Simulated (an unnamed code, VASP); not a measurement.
## HfGe in VASP and in the unnamed code

File INCAR:

```
PREC     = Accurate       # precision mode
ENCUT    = 600            # plane-wave cutoff, eV
EDIFF    = 1E-6           # SCF threshold, eV
ISMEAR   = -1             # smearing method
SIGMA    = 0.05           # smearing width, eV
LREAL    = False          # projectors in reciprocal space
LASPH    = True           # aspherical terms in the spheres
NELM     = 60             # most SCF steps
ALGO     = Normal         # electronic algorithm
ISIF     = 3              # what is computed and relaxed
LWAVE    = False          # write WAVECAR
LCHARG   = False          # write CHGCAR
IBRION   = 2              # ionic algorithm
NSW      = 60             # ionic steps
EDIFFG   = -0.01          # ionic threshold
```

File KPOINTS:

```
Automatic mesh
0
Gamma
  8 8 8
```

POSCAR

```
HfGe
1.0
    3.5008378700      0.0000000000      0.0000000000
    0.0000000000      3.5008378700      0.0000000000
    0.0000000000      0.0000000000      3.5008378700
Hf Ge
1 1
Direct
    0.0000000000      0.0000000000      0.0000000000
    0.5000000000      0.5000000000      0.5000000000
```

The input input.yaml:

```yaml
crystal:
  lattice:
    - [3.50083787, 0.0, 0.0]
    - [0.0, 3.50083787, 0.0]
    - [0.0, 0.0, 3.50083787]
  atoms:
    - { symbol: Hf, position: [0.0, 0.0, 0.0] }
    - { symbol: Ge, position: [0.5, 0.5, 0.5] }
hamiltonian:
  xc: lda
  pseudopotentials: { kind: paw }
kpoints:
  mp_grid: { grid: [8, 8, 8] }
scf:
  occupations: { method: fermi_dirac, width: 0.05 }
output:
  forces: true
  stress: true
  eigenvalues: true
  write_density: true
  write_potential: true
  elf: true
  volumetric_format: npy
relax:
  f_tol: 0.01
  max_steps: 40
  cell: { stress_tol: 0.05 }
```

Alike in both runs: task relaxation of cell and atoms; functional LDA; k mesh 8 × 8 × 8; occupations fermi-dirac, width 0.05 eV; no spin polarisation.

|  | VASP | unnamed code |
| --- | --- | --- |
| version | VASP 6.6.1 | unnamed code |
| potentials or method | VASP PAW LDA potentials, release 64 (Hf_pv, Ge_d) | unnamed-code PAW |
| plane-wave cutoff (eV) | 600 | 420 |
| valence electrons in the cell | 24 | 40 |

The unnamed code gave:

| Property | Result |
| --- | --- |
| gap on the k mesh at the Fermi level, each at its own relaxed structure (eV) | none |
| relaxed volume (Å³/atom) | 17.55 |
| relaxed cell length with the largest relative difference (Å) | 3.274 |

**Question.** Estimate VASP's values.

**Answer.** gap on the k mesh at the Fermi level, each at its own relaxed structure (eV): none; relaxed volume (Å³/atom): 17.57; relaxed cell length with the largest relative difference (Å): 3.275.

LDA's correlation is that of Perdew and Zunger in VASP and of Perdew and Wang (1992) in the unnamed code. A gap of «none» marks a metal or a gap that the smearing closes. VASP's potentials hold 24 valence electrons a cell and the unnamed code's 40, so a difference there can come from the potentials and not from the codes.

Spin-orbit coupling is off throughout. Noted on VASP's run: the volume moved by over 15 %. Noted on the unnamed code's run: the volume moved by over 15 %; the plane-wave basis is chosen anew once the cell has moved, so the energies of steps on either side of that aren't comparable.

How long it took:

- unnamed code: 8.7 s of wall time on 2 threads of an Arm Neoverse V1, started by `dft run input.yaml --threads 2 --pin off --max-ram 5632MiB --backend cpu --events-out ev --progress --plain --runs-dir out`.

Each time is that of a single run on a shared host, so it is rough. The unnamed code's time covers its whole relaxation, of 6 steps. The unnamed code was a development build.
